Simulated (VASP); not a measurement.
# MoH6 (Amm2) in VASP: single point with PBE

Aim: the single point of MoH6 with PBE.

Everything below comes from runs of VASP 6.6.1. Logs are shortened: lines on timing, memory, paths and dates and some standing lists are left out, and cuts for length are marked.

**1. The cell of the first run**

It takes space group Amm2 (No. 38, orthorhombic). Conventional cell: a = 6.771 Å, b = 5.508 Å, c = 3.370 Å, α = 90.00°, β = 90.00°, γ = 90.00°. H (site symmetry m) has 1 H at 0.85 Å within 1.2 Å. Within 2.4 Å of H (site symmetry m) lie 7 H at 1.76 to 2.38 Å and 3 Mo at 1.87 to 1.91 Å. Within 1.2 Å of H (site symmetry m) lie 1 H at 0.85 Å. Within 2.5 Å of Mo (site symmetry mm2) lie 10 H at 1.85 to 1.91 Å.

The cell was generated, and may not be a known phase.

**2. Single point, PBE**

File INCAR:

```
PREC = Accurate ; ENCUT = 520
EDIFF = 1E-6 ; ISMEAR = 0
SIGMA = 0.15 ; LREAL = F
LASPH = T ; NELM = 100
ALGO = Normal ; ISIF = 2
LWAVE = F ; LCHARG = F
GGA = PE ; NBANDS = 19
```

File KPOINTS:

```
regular mesh
0
Gamma
  2 4 4
```

File POSCAR:

```
MoH6
1.0
    6.7713174728      0.0000000000      0.0000000000
    0.0000000000      2.7537519856      1.6848448235
    0.0000000000     -2.7537519856      1.6848448235
H Mo
6 1
Direct
    0.2668845903      0.8530004118      0.8530004118
    0.7331154097      0.8530004118      0.8530004118
    0.0000000000      0.6343372805      0.3146175604
    0.0000000000      0.3146175604      0.6343372805
    0.2664476488      0.1046698010      0.1046698010
    0.7335523512      0.1046698010      0.1046698010
    0.0000000000      0.9779241633      0.9779241633
```

Potentials or basis: VASP PAW PBE potentials, release 64 (H, Mo_sv).

On the command line:

```bash
> cat potpaw_PBE.64/H/POTCAR potpaw_PBE.64/Mo_sv/POTCAR > POTCAR
> mpirun -np 1 vasp_std > vasp.out
```

OUTCAR:

```text
PREC = Accurate
   ENCUT = 520
   EDIFF = 1E-6
   ISMEAR = 0
   LREAL = F
   LASPH = T
   NELM = 100
   ISIF = 2
   GGA = PE

 ion  position               nearest neighbor table
   1  0.267  0.853  0.853-   5 0.85   7 1.86
   2  0.733  0.853  0.853-   6 0.85   7 1.86
   3  0.000  0.634  0.315-   7 1.87   7 1.89   7 1.91
   4  0.000  0.315  0.634-   7 1.87   7 1.89   7 1.91
   5  0.266  0.105  0.105-   1 0.85   7 1.85
   6  0.734  0.105  0.105-   2 0.85   7 1.85
   7  0.000  0.978  0.978-   5 1.85   6 1.85   1 1.86   2 1.86   3 1.87   4 1.87   3 1.89   4 1.89
                             3 1.91   4 1.91

  LATTYP: Found a base centered orthorhombic cell.
 ALAT       =     3.3696896470
 B/A-ratio  =     1.6344246943
 C/A-ratio  =     2.0094780773

  Lattice vectors:

 A1 = (   0.0000000000,   2.7537519856,   1.6848448235)
 A2 = (   0.0000000000,  -2.7537519856,   1.6848448235)
 A3 = (   6.7713174728,   0.0000000000,   0.0000000000)

Analysis of symmetry for initial positions (statically):
=====================================================================
 Subroutine PRICEL returns:
 Original cell was already a primitive cell.

 Routine SETGRP: Setting up the symmetry group for a
 base centered orthorhombic supercell.

 Subroutine GETGRP returns: Found  4 space group operations
 (whereof  4 operations were pure point group operations)
 out of a pool of  8 trial point group operations.

The static configuration has the point symmetry C_2v.

Analysis of symmetry for dynamics (positions and initial velocities):
=====================================================================
 Subroutine PRICEL returns:
 Original cell was already a primitive cell.

 Routine SETGRP: Setting up the symmetry group for a
 base centered orthorhombic supercell.

 Subroutine GETGRP returns: Found  4 space group operations
 (whereof  4 operations were pure point group operations)
 out of a pool of  8 trial point group operations.

The dynamic configuration has the point symmetry C_2v.

 Subroutine INISYM returns: Found  4 space group operations
 (whereof  4 operations are pure point group operations),
 and found     1 'primitive' translations

----------------------------------------------------------------------------------------

                                     Primitive cell

  volume of cell :      62.8330

  direct lattice vectors                    reciprocal lattice vectors
     6.771317473  0.000000000  0.000000000     0.147681748  0.000000000  0.000000000
     0.000000000  2.753751986  1.684844823     0.000000000  0.181570455  0.296763235
     0.000000000 -2.753751986  1.684844823     0.000000000 -0.181570455  0.296763235

  length of vectors
     6.771317473  3.228289342  3.228289342     0.147681748  0.347902641  0.347902641

  position of ions in fractional coordinates (direct lattice)
     0.266884590  0.853000412  0.853000412
     0.733115410  0.853000412  0.853000412
     0.000000000  0.634337280  0.314617560
     0.000000000  0.314617560  0.634337280
     0.266447649  0.104669801  0.104669801
     0.733552351  0.104669801  0.104669801
     0.000000000  0.977924163  0.977924163

  ion indices of the primitive-cell ions
   primitive index   ion index
                 1           1
                 2           2
                 3           3
                 4           4
                 5           5
                 6           6
                 7           7

----------------------------------------------------------------------------------------

 KPOINTS: regular mesh

Automatic generation of k-mesh.
 Grid dimensions read from file:
 generate k-points for:    2    4    4

 Generating k-lattice:

  Cartesian coordinates                     Fractional coordinates (reciprocal lattice)
     0.073840874  0.000000000  0.000000000     0.500000000  0.000000000  0.000000000
     0.000000000  0.045392614  0.074190809     0.000000000  0.250000000  0.000000000
     0.000000000 -0.045392614  0.074190809     0.000000000  0.000000000  0.250000000

  Length of vectors
     0.073840874  0.086975660  0.086975660

  Shift w.r.t. Gamma in fractional coordinates (k-lattice)
     0.000000000  0.000000000  0.000000000

 Subroutine IBZKPT returns following result:
 ===========================================

 Found     14 irreducible k-points:

 Following reciprocal coordinates:
            Coordinates               Weight
  0.000000  0.000000  0.000000      1.000000
  0.500000  0.000000  0.000000      1.000000
  0.000000  0.250000  0.000000      4.000000
  0.500000  0.250000  0.000000      4.000000
  0.000000  0.500000  0.000000      2.000000
  0.500000  0.500000  0.000000      2.000000
  0.000000  0.250000  0.250000      2.000000
  0.500000  0.250000  0.250000      2.000000
  0.000000  0.500000  0.250000      4.000000
  0.500000  0.500000  0.250000      4.000000
  0.000000 -0.250000  0.250000      2.000000
  0.500000 -0.250000  0.250000      2.000000
  0.000000  0.500000  0.500000      1.000000
  0.500000  0.500000  0.500000      1.000000
   k-points           NKPTS =     14   k-points in BZ     NKDIM =     14   number of bands    NBANDS=     19
   number of dos      NEDOS =    301   number of ions     NIONS =      7
   total plane-waves  NPLWV =  28800
   dimension x,y,z NGX =    50 NGY =   24 NGZ =   24
   dimension x,y,z NGXF=   100 NGYF=   48 NGZF=   48
   ions per type =               6   1
   NGX,Y,Z   is equivalent  to a cutoff of  12.28, 12.36, 12.36 a.u.
   NGXF,Y,Z  is equivalent  to a cutoff of  24.55, 24.72, 24.72 a.u.
 SYSTEM =  unknown system
   PREC   = accura    normal or accurate (medium, high low for compatibility)
   ISTART =      0    job   : 0-new  1-cont  2-samecut
   ICHARG =      2    charge: 1-file 2-atom 10-const
   ISPIN  =      1    spin polarized calculation?
   LNONCOLLINEAR =      F non collinear calculations
   LSORBIT =      F    spin-orbit coupling
   LASPH  =      T    aspherical Exc in radial PAW
   ENCUT  =  520.0 eV  38.22 Ry    6.18 a.u.  12.59  6.00  6.00*2*pi/ulx,y,z
   NELM   =    100;   NELMIN=  2; NELMDL= -5     # of ELM steps
   EDIFF  = 0.1E-05   stopping-criterion for ELM
   LREAL  =      F    real-space projection
   EDIFFG = 0.1E-04   stopping-criterion for IOM
   NSW    =      0    number of steps for IOM
   IBRION =     -1    ionic relax: 0-MD 1-quasi-New 2-CG
   NFREE  =      0    steps in history (QN), initial steepest desc. (CG)
   ISIF   =      2    stress and relaxation
   ISYM   =      2    0-nonsym 1-usesym 2-fastsym
   POTIM  = 0.5000    time-step for ionic-motion
   TEBEG  =    0.0;   TEEND  =   0.0 temperature during run
   PSTRESS=    0.0 pullay stress
   NELECT =      20.0000    total number of electrons
   NUPDOWN=      -1.0000    fix difference up-down
   EMIN   =  10.00;   EMAX   =-10.00  energy-range for DOS
   EFERMI =   0.00;   METHOD = LEGACY
   ISMEAR =     0;   SIGMA  =   0.15  broadening in eV -4-tet -1-fermi 0-gaus
   EFERMI_NEDOS =   21; number of points for ismear=-14 and -15
   IALGO  =     38    algorithm
   IMIX   =      4    mixing-type and parameters
     AMIX     =   0.40;   BMIX     =  1.00
     AMIX_MAG =   1.60;   BMIX_MAG =  1.00
  volume/ion in A,a.u.               =       8.98        60.57
  Fermi-wavevector in a.u.,A,eV,Ry     =   1.117778  2.112294 16.999493  1.249427
  Thomas-Fermi vector in A             =   2.254404
   LORBIT       =      0    0 simple, 1 ext, 2 COOP (PROOUT), +10 PAW based schemes
   GGA     = PE    functional components
   LHFCALC =     F    Hartree Fock is set to
   AEXX    =    0.0000 exact exchange contribution
   IVDW    =     0    specifies the selected vdW correction
   LEPSILON=     F    determine dielectric tensor
   LRPA    =     F    only Hartree local field effects (RPA)
 non-spin polarized calculation
 Gauss-broadening in eV      SIGMA  =   0.15
  energy-cutoff  :      520.00
  volume of cell :       62.83
 maximum number of plane-waves:      1712
   NGX = 25   NGY = 11   NGZ = 11

 number of electron      19.9999999 magnetization

 Free energy of the ion-electron system (eV)
  ---------------------------------------------------
  ext. energy  EPLUGINS =         0.00000000
  ---------------------------------------------------
  free energy    TOTEN  =       -29.70559671 eV

  energy without entropy =      -29.67698850  energy(sigma->0) =      -29.69129261

 E-fermi :   2.4893     XC(G=0):  -8.0759

 val. band max:        2.3994494008   @ k =   0.5000   0.2500   0.0000
 cond. band min:       2.5016567096   @ k =   0.5000   0.5000   0.0000
 fundamental gap:      0.1022073088
 Fermi energy:         2.4892556692

 k-point     1 :       0.0000    0.0000    0.0000
  band No.  band energies     occupation
      1     -58.3642      2.00000
      2     -32.6794      2.00000
      3     -32.3715      2.00000
      4     -32.2812      2.00000
      5      -8.1632      2.00000
      6      -6.3380      2.00000
[... 11 lines left out ...]
     18      12.8152      0.00000
     19      13.6962      0.00000

 k-point     2 :       0.5000    0.0000    0.0000
  band No.  band energies     occupation
      1     -58.3642      2.00000
      2     -32.6794      2.00000
      3     -32.3715      2.00000
      4     -32.2812      2.00000
      5      -8.0368      2.00000
      6      -6.4161      2.00000
[... 11 lines left out ...]
     18      12.4698      0.00000
     19      16.1492      0.00000

 k-point     3 :       0.0000    0.2500    0.0000
  band No.  band energies     occupation
      1     -58.3504      2.00000
      2     -32.6629      2.00000
      3     -32.4916      2.00000
      4     -32.3509      2.00000
      5      -7.3844      2.00000
      6      -5.6073      2.00000
[... 11 lines left out ...]
     18      12.4023      0.00000
     19      13.7254      0.00000

 k-point     4 :       0.5000    0.2500    0.0000
  band No.  band energies     occupation
      1     -58.3504      2.00000
      2     -32.6629      2.00000
      3     -32.4916      2.00000
      4     -32.3509      2.00000
      5      -7.2256      2.00000
      6      -5.8990      2.00000
[... 11 lines left out ...]
     18      12.6726      0.00000
     19      13.8390      0.00000

 k-point     5 :       0.0000    0.5000    0.0000
  band No.  band energies     occupation
      1     -58.3365      2.00000
      2     -32.6463      2.00000
      3     -32.6421      2.00000
      4     -32.3855      2.00000
      5      -6.6402      2.00000
      6      -4.9618      2.00000
[... 11 lines left out ...]
     18      11.4715      0.00000
     19      12.6654      0.00000
[... 114 lines left out ...]
      2     -32.6593      2.00000
      3     -32.5478      2.00000
      4     -32.3252      2.00000
      5      -7.4064      2.00000
      6      -5.6254      2.00000
[... 11 lines left out ...]
     18      11.9508      0.00000
     19      12.0887      0.00000

 k-point    12 :       0.5000   -0.2500    0.2500
  band No.  band energies     occupation
      1     -58.3469      2.00000
      2     -32.6594      2.00000
      3     -32.5478      2.00000
      4     -32.3252      2.00000
      5      -7.2496      2.00000
      6      -5.9138      2.00000
[... 11 lines left out ...]
     18      10.9704      0.00000
     19      12.4413      0.00000

 k-point    13 :       0.0000    0.5000    0.5000
  band No.  band energies     occupation
      1     -58.3296      2.00000
      2     -32.7188      2.00000
      3     -32.6393      2.00000
      4     -32.3688      2.00000
      5      -6.7442      2.00000
      6      -5.0396      2.00000
[... 11 lines left out ...]
     18      11.0956      0.00000
     19      11.5998      0.00000

 k-point    14 :       0.5000    0.5000    0.5000
  band No.  band energies     occupation
      1     -58.3296      2.00000
      2     -32.7188      2.00000
      3     -32.6393      2.00000
      4     -32.3688      2.00000
      5      -6.6059      2.00000
      6      -5.2703      2.00000
[... 11 lines left out ...]
     18      10.3096      0.00000
     19      10.3676      0.00000

------------------------ aborting loop because EDIFF is reached ----------------------------------------

  FORCE on cell =-STRESS in cart. coord.  units (eV):
  Direction    XX          YY          ZZ          XY          YZ          ZX
  --------------------------------------------------------------------------------------
  -------------------------------------------------------------------------------------
  Total       -0.1031322     -0.1342450     -0.1675947      0.0000000      0.0000000      0.0000000
  in kB       -2.6297657     -3.4231094     -4.2734934      0.0000000      0.0000000      0.0000000
  external PRESSURE =      -3.4421228 kB  Pullay stress =       0.0000000 kB

 VOLUME and BASIS-vectors are now :
 -----------------------------------------------------------------------------
  energy-cutoff  :      520.00
  volume of cell :       62.83
      direct lattice vectors                 reciprocal lattice vectors
     6.771317473  0.000000000  0.000000000     0.147681748  0.000000000  0.000000000
     0.000000000  2.753751986  1.684844823     0.000000000  0.181570455  0.296763235
     0.000000000 -2.753751986  1.684844823     0.000000000 -0.181570455  0.296763235

 POSITION                                       TOTAL-FORCE (eV/Angst)
 -----------------------------------------------------------------------------------
      1.80716      0.00000      2.87435        -0.008700      0.000000      0.034054
      4.96416      0.00000      2.87435         0.008700      0.000000      0.034054
      0.00000      0.88043      1.59884         0.000000      0.007320      0.004337
      0.00000     -0.88043      1.59884         0.000000     -0.007320      0.004337
      1.80420      0.00000      0.35270        -0.004506      0.000000     -0.034757
      4.96712      0.00000      0.35270         0.004506      0.000000     -0.034757
      0.00000      0.00000      3.29530         0.000000      0.000000     -0.007269
 -----------------------------------------------------------------------------------
    total drift:                               -0.000000      0.000000      0.000064

  FREE ENERGIE OF THE ION-ELECTRON SYSTEM (eV)
  ---------------------------------------------------
  free  energy   TOTEN  =       -29.7055967137 eV

  energy  without entropy=      -29.6769884993  energy(sigma->0) =      -29.69129261
```

Run time: 18 s. Hardware: 1 thread of Intel Xeon 8481C, shared host; peak memory 0.17 GiB.

Results:

| Quantity | Value |
| --- | --- |
| Free energy | -29.7056 eV |
| Pressure | -0.3 GPa |
| Largest force | 0.035 eV/Å |
| Band gap on the k mesh | zero (bands 10 and 11 overlap by 0.31 eV) |

Forces in eV/Å, atoms in the order of the input:
```
H   -0.009  0.000  0.034
H    0.009  0.000  0.034
H    0.000  0.007  0.004
H    0.000 -0.007  0.004
H   -0.005  0.000 -0.035
H    0.005  0.000 -0.035
Mo   0.000  0.000 -0.007
```

Caveat: the k points lie up to 0.55 Å⁻¹ apart.

The gap in the log of VASP goes by the Fermi energy; the results here count the filled bands.